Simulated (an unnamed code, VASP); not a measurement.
## MgCd3S4: VASP beside the unnamed code

Contents of INCAR:

```
SYSTEM = MgCd3S4
PREC = Accurate ; ENCUT = 600
EDIFF = 1E-7 ; ISMEAR = 0
SIGMA = 0.1 ; LREAL = .False.
LASPH = .True. ; NELM = 120
ALGO = Normal ; ISIF = 3
LWAVE = .False. ; LCHARG = .False.
GGA = PE ; IBRION = 2
NSW = 90 ; EDIFFG = -0.04
GGA_COMPAT = .False. ; NELMIN = 4
```

KPOINTS

```
regular mesh
0
Gamma
  4 4 4
  0 0 0
```

The input POSCAR:

```
MgCd3S4
1.0
    5.6818300000      0.0000000000      0.0000000000
    0.0000000000      5.6818300000      0.0000000000
    0.0000000000      0.0000000000      5.6818300000
Mg Cd S
1 3 4
Direct
    0.5000000000      0.5000000000      0.5000000000
    0.0000000000      0.0000000000      0.5000000000
    0.0000000000      0.5000000000      0.0000000000
    0.5000000000      0.0000000000      0.0000000000
    0.7500000000      0.7500000000      0.7500000000
    0.7500000000      0.2500000000      0.2500000000
    0.2500000000      0.7500000000      0.2500000000
    0.2500000000      0.2500000000      0.7500000000
```

Input for the unnamed code:

```yaml
crystal:
  lattice:
    - [5.68183, 0.0, 0.0]
    - [0.0, 5.68183, 0.0]
    - [0.0, 0.0, 5.68183]
  atoms:
    - { symbol: Mg, position: [0.5, 0.5, 0.5] }
    - { symbol: Cd, position: [0.0, 0.0, 0.5] }
    - { symbol: Cd, position: [0.0, 0.5, 0.0] }
    - { symbol: Cd, position: [0.5, 0.0, 0.0] }
    - { symbol: S, position: [0.75, 0.75, 0.75] }
    - { symbol: S, position: [0.75, 0.25, 0.25] }
    - { symbol: S, position: [0.25, 0.75, 0.25] }
    - { symbol: S, position: [0.25, 0.25, 0.75] }
basis:
  ecutwfc: 420
kpoints:
  mp_grid: { grid: [4, 4, 4] }
hamiltonian:
  xc: pbe
scf:
  occupations: { method: gaussian, width: 0.1 }
  lower_state_search: "off"
output:
  forces: true
  stress: true
  eigenvalues: true
relax:
  adjacent_minimum: "off"
  f_tol: 0.04
  max_steps: 70
  cell: { stress_tol: 0.4 }
```

Alike in both runs: task relaxation of cell and atoms; functional PBE; k mesh 4 × 4 × 4; occupations gaussian, width 0.1 eV; no spin polarisation.

```csv
,VASP,unnamed code
version,VASP 6.6.1,unnamed code
potentials or method,"VASP PAW PBE potentials, release 64 (Mg, Cd, S)","scalar-relativistic, plane waves, PAW"
plane-wave cutoff (eV),600,420
valence electrons in the cell,62,94
```

```tsv
	VASP	unnamed code	unnamed code less VASP
gap on the k mesh at the Fermi level, each at its own relaxed structure (eV)	1.57	1.58	+0.003
relaxed volume (Å³/atom)	25.28	25.21	-0.067
relaxed length of the cell vector where the two differ most in proportion (Å)	5.870	5.865	-0.0052
```

VASP's potentials hold 62 valence electrons a cell and the unnamed code's 94, so a difference there can come from the potentials and not from the codes.

Run times:

|  | VASP | unnamed code |
| --- | --- | --- |
| wall time | not given | 14 s |
| run on | 1 core | 1 thread |
| processor | virtual AMD Turin | AMD EPYC 9R45 (Zen 5) |
| launch command | `mpirun -np 1 vasp_std > vasp.out` | `dft run input.yaml --threads 1 --pin off --max-ram 2560MiB --backend cpu --events-out ev --progress --plain --runs-dir out` |

Each time is that of a single run on a shared host, so it is rough. The unnamed code's time covers its whole relaxation, of 4 steps. The unnamed code was a development build.
